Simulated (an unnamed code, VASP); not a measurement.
**Ti3O: VASP beside the unnamed code**

```
Ti O
1.0
     5.09957    0.00000    0.00000
    -2.54979    4.41636    0.00000
     0.00000    0.00000    9.37284
Ti O
12 4
Direct
  0.33385 0.00595 0.11848
  0.99405 0.32790 0.11848
  0.67210 0.66615 0.11848
  0.99405 0.66615 0.38152
  0.67210 0.00595 0.38152
  0.33385 0.32790 0.38152
  0.66615 0.99405 0.88152
  0.00595 0.67210 0.88152
  0.32790 0.33385 0.88152
  0.00595 0.33385 0.61848
  0.32790 0.99405 0.61848
  0.66615 0.67210 0.61848
  0.66667 0.33333 0.25000
  0.33333 0.66667 0.75000
  0.00000 0.00000 0.25000
  0.00000 0.00000 0.75000
```

Alike in both runs: functional PBEsol; k mesh 9 × 9 × 4; occupations gaussian, width 0.1 eV; no spin polarisation.

The unnamed code relaxed the structure, and its values are those at the end. VASP's run is a single point on that final structure, the one shown.

```csv
,VASP,unnamed code
version,VASP 6.6.1,unnamed code
potentials or method,"VASP PAW PBE potentials, release 64 (Ti_sv, O)","scalar-relativistic, plane waves, PAW"
plane-wave cutoff (eV),520,420
valence electrons in the cell,168,168
```

```csv
,VASP,unnamed code,unnamed code less VASP
gap on the k mesh at the Fermi level (eV),none,none,-
pressure (GPa),0.2,0.0,-0.15
rms of the force components (eV/Å),0.024,0.000,-0.0236
```

VASP's potentials were made for PBE, not for PBEsol. A gap of «none» marks a metal or a gap that the smearing closes. The functional is the same, so the differences come from potentials, cutoffs and numerics.

How long it took:

|  | VASP | unnamed code |
| --- | --- | --- |
| wall time | not given | 253 s |
| run on | 1 core | 4 threads |
| processor | Intel Xeon 8259CL | Arm Neoverse N1 |
| launch command | `mpirun -np 1 vasp_std > vasp.out` | `dft run input.yaml --threads 4 --pin off --max-ram 10240MiB --backend cpu --events-out ev --progress --plain --runs-dir out` |

Each time is that of a single run on a host shared with other jobs, which can slow it. The unnamed code's time covers its whole relaxation, of 9 steps. The unnamed code was a development build.
